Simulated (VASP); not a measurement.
# HoSiI4 (P-6m2) in VASP: notebook

HoSiI4 is run at these levels: PBE; tasks: single point.

Program: VASP 6.6.1. These are calculated values, not measurements. Logs are shortened: lines on timing, memory, paths and dates and some standing lists are left out, and cuts for length are marked.

## (1) The cell of the first run

It takes space group P-6m2 (No. 187, hexagonal). The conventional cell has a = 8.256 Å, b = 8.256 Å, c = 4.199 Å, α = 90.00°, β = 90.00°, γ = 120.00°. Within 5.5 Å of Ho (site symmetry -6m2) lie 2 Ho at 4.20 Å and 15 I at 4.64 to 4.77 Å and 3 Si at 4.77 Å. Si (site symmetry -6m2) has 6 I at 2.96 Å within 3.9 Å. I (site symmetry -6m2) has 8 I at 3.40 to 4.20 Å within 4.5 Å. Within 3.9 Å of I (site symmetry mm2) lie 2 Si at 2.96 Å and 4 I at 3.40 to 3.62 Å.

The cell was built from a structure type or drawn by symmetry, and may not be a known phase.

## (2) Single point, PBE

Contents of INCAR:

```
ALGO = Normal
EDIFF = 1E-6
ENCUT = 500
GGA = PE
GGA_COMPAT = F
ISIF = 2
ISMEAR = 0
LASPH = T
LCHARG = F
LMAXMIX = 6
LREAL = F
LWAVE = F
NBANDS = 30
NELM = 200
PREC = Accurate
SIGMA = 0.2
```

Contents of KPOINTS:

```
k-points
0
Gamma
  3 3 3
```

Contents of POSCAR:

```
HoSiI4
1.0
    8.2559904789     -0.0000000034      0.0000000000
   -4.1279952365      7.1498974899      0.0000000000
    0.0000000000      0.0000000000      4.1991202648
Ho Si I
1 1 4
Direct
    0.3333333333      0.6666666667      0.0000000000
    0.6666666667      0.3333333333      0.0000000000
    0.0000000000      0.0000000000      0.0000000000
    0.3743248826      0.1871624413      0.5000000000
    0.8128375587      0.1871624413      0.5000000000
    0.8128375587      0.6256751174      0.5000000000
```

Potentials or basis: VASP PAW PBE potentials, release 64 (Ho_3, Si, I), 4f in core.

On the command line:

```sh
$ cat potpaw_PBE.64/Ho_3/POTCAR potpaw_PBE.64/Si/POTCAR potpaw_PBE.64/I/POTCAR > POTCAR
$ mpirun -np 1 vasp_std > vasp.out
```

OUTCAR:

```text
EDIFF = 1E-6
   ENCUT = 500
   GGA = PE
   ISIF = 2
   ISMEAR = 0
   LASPH = T
   LREAL = F
   NELM = 200
   PREC = Accurate

 ion  position               nearest neighbor table
   1  0.333  0.667  0.000-
   2  0.667  0.333  0.000-   5 2.96   5 2.96   4 2.96   4 2.96   6 2.96   6 2.96
   3  0.000  0.000  0.000-   5 3.40   5 3.40   4 3.40   4 3.40   6 3.40   6 3.40
   4  0.374  0.187  0.500-   2 2.96   2 2.96   3 3.40   3 3.40
   5  0.813  0.187  0.500-   2 2.96   2 2.96   3 3.40   3 3.40
   6  0.813  0.626  0.500-   2 2.96   2 2.96   3 3.40   3 3.40

  LATTYP: Found a hexagonal cell.
 ALAT       =     8.2559904789
 C/A-ratio  =     0.5086149597

  Lattice vectors:

 A1 = (   8.2559904789,  -0.0000000034,   0.0000000000)
 A2 = (  -4.1279952365,   7.1498974899,   0.0000000000)
 A3 = (   0.0000000000,   0.0000000000,   4.1991202648)

Analysis of symmetry for initial positions (statically):
=====================================================================
 Subroutine PRICEL returns:
 Original cell was already a primitive cell.

 Routine SETGRP: Setting up the symmetry group for a
 hexagonal supercell.

 Subroutine GETGRP returns: Found 12 space group operations
 (whereof 12 operations were pure point group operations)
 out of a pool of 24 trial point group operations.

The static configuration has the point symmetry D_3h.

Analysis of symmetry for dynamics (positions and initial velocities):
=====================================================================
 Subroutine PRICEL returns:
 Original cell was already a primitive cell.

 Routine SETGRP: Setting up the symmetry group for a
 hexagonal supercell.

 Subroutine GETGRP returns: Found 12 space group operations
 (whereof 12 operations were pure point group operations)
 out of a pool of 24 trial point group operations.

The dynamic configuration has the point symmetry D_3h.

 Subroutine INISYM returns: Found 12 space group operations
 (whereof 12 operations are pure point group operations),
 and found     1 'primitive' translations

----------------------------------------------------------------------------------------

                                     Primitive cell

  volume of cell :     247.8719

  direct lattice vectors                    reciprocal lattice vectors
     8.255990479 -0.000000003  0.000000000     0.121124171  0.069931073  0.000000000
    -4.127995237  7.149897490  0.000000000     0.000000000  0.139862145  0.000000000
     0.000000000  0.000000000  4.199120265     0.000000000  0.000000000  0.238145120

  length of vectors
     8.255990479  8.255990479  4.199120265     0.139862145  0.139862145  0.238145120

  position of ions in fractional coordinates (direct lattice)
     0.333333333  0.666666667  0.000000000
     0.666666667  0.333333333  0.000000000
     0.000000000  0.000000000  0.000000000
     0.374324883  0.187162441  0.500000000
     0.812837559  0.187162441  0.500000000
     0.812837559  0.625675117  0.500000000

  ion indices of the primitive-cell ions
   primitive index   ion index
                 1           1
                 2           2
                 3           3
                 4           4
                 5           5
                 6           6

----------------------------------------------------------------------------------------

 KPOINTS: k-points

Automatic generation of k-mesh.
 Grid dimensions read from file:
 generate k-points for:    3    3    3

 Generating k-lattice:

  Cartesian coordinates                     Fractional coordinates (reciprocal lattice)
     0.040374724  0.023310358  0.000000000     0.333333333  0.000000000  0.000000000
     0.000000000  0.046620715  0.000000000     0.000000000  0.333333333  0.000000000
     0.000000000  0.000000000  0.079381707     0.000000000  0.000000000  0.333333333

  Length of vectors
     0.046620715  0.046620715  0.079381707

  Shift w.r.t. Gamma in fractional coordinates (k-lattice)
     0.000000000  0.000000000  0.000000000

 Subroutine IBZKPT returns following result:
 ===========================================

 Found      6 irreducible k-points:

 Following reciprocal coordinates:
            Coordinates               Weight
  0.000000  0.000000  0.000000      1.000000
  0.333333  0.000000  0.000000      6.000000
  0.333333  0.333333  0.000000      2.000000
  0.000000  0.000000  0.333333      2.000000
  0.333333  0.000000  0.333333     12.000000
  0.333333  0.333333  0.333333      4.000000
   k-points           NKPTS =      6   k-points in BZ     NKDIM =      6   number of bands    NBANDS=     30
   number of dos      NEDOS =    301   number of ions     NIONS =      6
   total plane-waves  NPLWV = 115200
   dimension x,y,z NGX =    60 NGY =   60 NGZ =   32
   dimension x,y,z NGXF=   120 NGYF=  120 NGZF=   64
   ions per type =               1   1   4
   NGX,Y,Z   is equivalent  to a cutoff of  12.08, 12.08, 12.67 a.u.
   NGXF,Y,Z  is equivalent  to a cutoff of  24.16, 24.16, 25.34 a.u.
 SYSTEM =  unknown system
   PREC   = accura    normal or accurate (medium, high low for compatibility)
   ISTART =      0    job   : 0-new  1-cont  2-samecut
   ICHARG =      2    charge: 1-file 2-atom 10-const
   ISPIN  =      1    spin polarized calculation?
   LNONCOLLINEAR =      F non collinear calculations
   LSORBIT =      F    spin-orbit coupling
   LASPH  =      T    aspherical Exc in radial PAW
   ENCUT  =  500.0 eV  36.75 Ry    6.06 a.u.  15.05 15.05  7.66*2*pi/ulx,y,z
   NELM   =    200;   NELMIN=  2; NELMDL= -5     # of ELM steps
   EDIFF  = 0.1E-05   stopping-criterion for ELM
   LREAL  =      F    real-space projection
   EDIFFG = 0.1E-04   stopping-criterion for IOM
   NSW    =      0    number of steps for IOM
   IBRION =     -1    ionic relax: 0-MD 1-quasi-New 2-CG
   NFREE  =      0    steps in history (QN), initial steepest desc. (CG)
   ISIF   =      2    stress and relaxation
   ISYM   =      2    0-nonsym 1-usesym 2-fastsym
   POTIM  = 0.5000    time-step for ionic-motion
   TEBEG  =    0.0;   TEEND  =   0.0 temperature during run
   PSTRESS=    0.0 pullay stress
   NELECT =      41.0000    total number of electrons
   NUPDOWN=      -1.0000    fix difference up-down
   EMIN   =  10.00;   EMAX   =-10.00  energy-range for DOS
   EFERMI =   0.00;   METHOD = LEGACY
   ISMEAR =     0;   SIGMA  =   0.20  broadening in eV -4-tet -1-fermi 0-gaus
   EFERMI_NEDOS =   21; number of points for ismear=-14 and -15
   IALGO  =     38    algorithm
   IMIX   =      4    mixing-type and parameters
     AMIX     =   0.40;   BMIX     =  1.00
     AMIX_MAG =   1.60;   BMIX_MAG =  1.00
  volume/ion in A,a.u.               =      41.31       278.79
  Fermi-wavevector in a.u.,A,eV,Ry     =   0.898656  1.698214 10.987839  0.807583
  Thomas-Fermi vector in A             =   2.021393
   LORBIT       =      0    0 simple, 1 ext, 2 COOP (PROOUT), +10 PAW based schemes
   GGA     = PE    functional components
   LHFCALC =     F    Hartree Fock is set to
   AEXX    =    0.0000 exact exchange contribution
   IVDW    =     0    specifies the selected vdW correction
   LEPSILON=     F    determine dielectric tensor
   LRPA    =     F    only Hartree local field effects (RPA)
 non-spin polarized calculation
 Gauss-broadening in eV      SIGMA  =   0.20
  energy-cutoff  :      500.00
  volume of cell :      247.87
 maximum number of plane-waves:      6327
   NGX = 31   NGY = 31   NGZ = 15

 number of electron      41.0000001 magnetization

 Free energy of the ion-electron system (eV)
  ---------------------------------------------------
  ext. energy  EPLUGINS =         0.00000000
  ---------------------------------------------------
  free energy    TOTEN  =       -13.16452598 eV

  energy without entropy =      -13.09792609  energy(sigma->0) =      -13.13122604

 E-fermi :   3.2238     XC(G=0):  -8.0917

 val. band max:        3.1473948901   @ k =   0.0000   0.0000   0.3333
 cond. band min:       3.4011580304   @ k =   0.0000   0.0000   0.0000
 fundamental gap:      0.2537631404
 Fermi energy:         3.2238416212

 k-point     1 :       0.0000    0.0000    0.0000
  band No.  band energies     occupation
      1     -23.9713      2.00000
      2     -23.9713      2.00000
      3     -23.7335      2.00000
      4     -10.4704      2.00000
      5      -9.4173      2.00000
      6      -9.4173      2.00000
[... 22 lines left out ...]
     29       6.1878      0.00000
     30       6.7698      0.00000

 k-point     2 :       0.3333    0.0000    0.0000
  band No.  band energies     occupation
      1     -23.9713      2.00000
      2     -23.9713      2.00000
      3     -23.7335      2.00000
      4     -10.3419      2.00000
      5      -9.7607      2.00000
      6      -9.4183      2.00000
[... 22 lines left out ...]
     29       5.6693      0.00000
     30       5.8584      0.00000

 k-point     3 :       0.3333    0.3333    0.0000
  band No.  band energies     occupation
      1     -23.9713      2.00000
      2     -23.9713      2.00000
      3     -23.7335      2.00000
      4     -10.2117      2.00000
      5      -9.9639      2.00000
      6      -9.4201      2.00000
[... 22 lines left out ...]
     29       5.4822      0.00000
     30       5.6932      0.00000

 k-point     4 :       0.0000    0.0000    0.3333
  band No.  band energies     occupation
      1     -23.9689      2.00000
      2     -23.9689      2.00000
      3     -23.7640      2.00000
      4     -10.0412      2.00000
      5      -9.2232      2.00000
      6      -9.2232      2.00000
[... 22 lines left out ...]
     29       6.6913      0.00000
     30       6.8306      0.00000

 k-point     5 :       0.3333    0.0000    0.3333
  band No.  band energies     occupation
      1     -23.9689      2.00000
      2     -23.9689      2.00000
      3     -23.7640      2.00000
      4      -9.9594      2.00000
      5      -9.4150      2.00000
      6      -9.2242      2.00000
[... 22 lines left out ...]
     29       6.6053      0.00000
     30       6.9410      0.00000

 k-point     6 :       0.3333    0.3333    0.3333
  band No.  band energies     occupation
      1     -23.9689      2.00000
      2     -23.9689      2.00000
      3     -23.7640      2.00000
      4      -9.8987      2.00000
      5      -9.5169      2.00000
      6      -9.2253      2.00000
[... 22 lines left out ...]
     29       6.5906      0.00000
     30       6.8634      0.00000

------------------------ aborting loop because EDIFF is reached ----------------------------------------

  FORCE on cell =-STRESS in cart. coord.  units (eV):
  Direction    XX          YY          ZZ          XY          YZ          ZX
  --------------------------------------------------------------------------------------
  -------------------------------------------------------------------------------------
  Total        0.1057658      0.1057658     -0.0201885      0.0000000      0.0000000      0.0000000
  in kB        0.6836414      0.6836414     -0.1304927      0.0000000      0.0000000      0.0000000
  external PRESSURE =       0.4122634 kB  Pullay stress =       0.0000000 kB

 VOLUME and BASIS-vectors are now :
 -----------------------------------------------------------------------------
  energy-cutoff  :      500.00
  volume of cell :      247.87
      direct lattice vectors                 reciprocal lattice vectors
     8.255990479 -0.000000003  0.000000000     0.121124171  0.069931073  0.000000000
    -4.127995237  7.149897490  0.000000000     0.000000000  0.139862145  0.000000000
     0.000000000  0.000000000  4.199120265     0.000000000  0.000000000  0.238145120

 POSITION                                       TOTAL-FORCE (eV/Angst)
 -----------------------------------------------------------------------------------
      0.00000      4.76660      0.00000         0.000000     -0.000000     -0.000000
      4.12800      2.38330      0.00000         0.000000     -0.000000     -0.000000
      0.00000      0.00000      0.00000         0.000000     -0.000000     -0.000000
      2.31782      1.33819      2.09956         0.039332      0.022709      0.000000
      5.93817      1.33819      2.09956        -0.039332      0.022709      0.000000
      4.12800      4.47351      2.09956        -0.000000     -0.045417     -0.000000
 -----------------------------------------------------------------------------------
    total drift:                               -0.000000      0.000000     -0.000000

  FREE ENERGIE OF THE ION-ELECTRON SYSTEM (eV)
  ---------------------------------------------------
  free  energy   TOTEN  =       -13.1645259782 eV

  energy  without entropy=      -13.0979260925  energy(sigma->0) =      -13.13122604
```

Wall time 38 s (1 thread of Intel Xeon 6975P-C (Granite Rapids), shared host); peak memory 0.33 GiB.

What came out:

* Free energy: -13.1645 eV
* Pressure: 0.0 GPa
* Largest force: 0.045 eV/Å
* Band gap on the k mesh: zero (an odd number of electrons rules out a gap without spin polarisation)

Forces in eV/Å, atoms in the order of the input:
```
Ho   0.000  0.000  0.000
Si   0.000  0.000  0.000
I    0.000  0.000  0.000
I    0.039  0.023  0.000
I   -0.039  0.023  0.000
I    0.000 -0.045  0.000
```

Stress tensor (GPa, compression positive):
```
 0.07  0.00  0.00
 0.00  0.07  0.00
 0.00  0.00 -0.01
```

Levels at points of the mesh, in eV from the Fermi level:
```csv
k point,band 19,band 20,band 21,band 22,band 23,band 24
"(0.00, 0.00, 0.00)",-1.12,-0.96,-0.96,0.18,0.58,0.58
```

Caveat: the k points lie up to 0.50 Å⁻¹ apart, too coarse for converged energies and pressures of a metal; spin-orbit coupling is left out, which moves the levels of the heavy elements; the 4f electrons are frozen in the core, so they carry no moment and show no levels; an odd number of electrons without spin polarisation forces a metal; a magnetic or distorted state may lie lower; the run has no spin polarisation. Spin polarisation is off, so any magnetic state and its effect on volume and gap are missing.

## (3) Single point, PBE

This run uses another cell than the first one, of 38.08 Å³/atom.

Contents of INCAR:

```
  PREC = Accurate
  ENCUT = 500
  EDIFF = 1E-6
  ISMEAR = 0
  SIGMA = 0.1
  LREAL = F
  LASPH = T
  NELM = 200
  ALGO = Normal
  ISIF = 2
  LWAVE = F
  LCHARG = F
  GGA = PE
  NBANDS = 30
  GGA_COMPAT = F
  LMAXMIX = 6
```

Contents of KPOINTS:

```
regular mesh
0
Gamma
  6 6 1
```

Contents of POSCAR:

```
HoSiI4
1.0
    4.0902351494      0.0000000000      0.0000000000
   -2.0451175747      3.5422475468      0.0000000000
    0.0000000000      0.0000000000     15.7715041717
Ho Si I
1 1 4
Direct
    0.6666666667      0.3333333333      0.5000000000
    0.6666666667      0.3333333333      0.0000000000
    0.3333333333      0.6666666667      0.6249241467
    0.0000000000      0.0000000000      0.8803383396
    0.0000000000      0.0000000000      0.1196616604
    0.3333333333      0.6666666667      0.3750758533
```

Potentials or basis: VASP PAW PBE potentials, release 64 (Ho_3, Si, I), 4f in core.

On the command line:

```sh
$ cat potpaw_PBE.64/Ho_3/POTCAR potpaw_PBE.64/Si/POTCAR potpaw_PBE.64/I/POTCAR > POTCAR
$ mpirun -np 1 vasp_std > vasp.out
```

Wall time 44 s (1 thread of Intel Xeon 6975P-C (Granite Rapids), shared host); peak memory 0.32 GiB.

Results (log left out):

```
Free energy            : -19.4388 eV
Pressure               : 0.1 GPa
Largest force          : 0.023 eV/Å
Band gap on the k mesh : zero (an odd number of electrons rules out a gap without spin polarisation)
```

Forces on the atoms (eV/Å):
```
Ho   0.000  0.000  0.000
Si   0.000  0.000  0.000
I    0.000  0.000  0.023
I    0.000  0.000 -0.021
I    0.000  0.000  0.021
I    0.000  0.000 -0.023
```

Stress tensor (GPa, compression positive):
```
0.00 0.00 0.00
0.00 0.00 0.00
0.00 0.00 0.30
```

Levels at points of the mesh, in eV from the Fermi level:
| k point | band 16 | band 17 | band 18 | band 19 | band 20 | band 21 | band 22 | band 23 | band 24 | band 25 |
| --- | --- | --- | --- | --- | --- | --- | --- | --- | --- | --- |
| (0.00, 0.00, 0.00) | -2.87 | -2.87 | -2.28 | -2.16 | -2.16 | 0.53 | 0.69 | 0.69 | 0.91 | 1.54 |
| (0.50, 0.00, 0.00) | -3.55 | -3.33 | -2.86 | -2.85 | -2.76 | -0.38 | 0.23 | 0.92 | 1.30 | 2.38 |

Caveat: the k points lie up to 0.40 Å⁻¹ apart, too coarse for converged energies and pressures of a metal; spin-orbit coupling is left out, which moves the levels of the heavy elements; this functional lacks dispersion, which binds the layers, so the pressure and a relaxed spacing across them are unreliable; the 4f electrons are frozen in the core, so they carry no moment and show no levels; an odd number of electrons without spin polarisation forces a metal; a magnetic or distorted state may lie lower; the run has no spin polarisation.
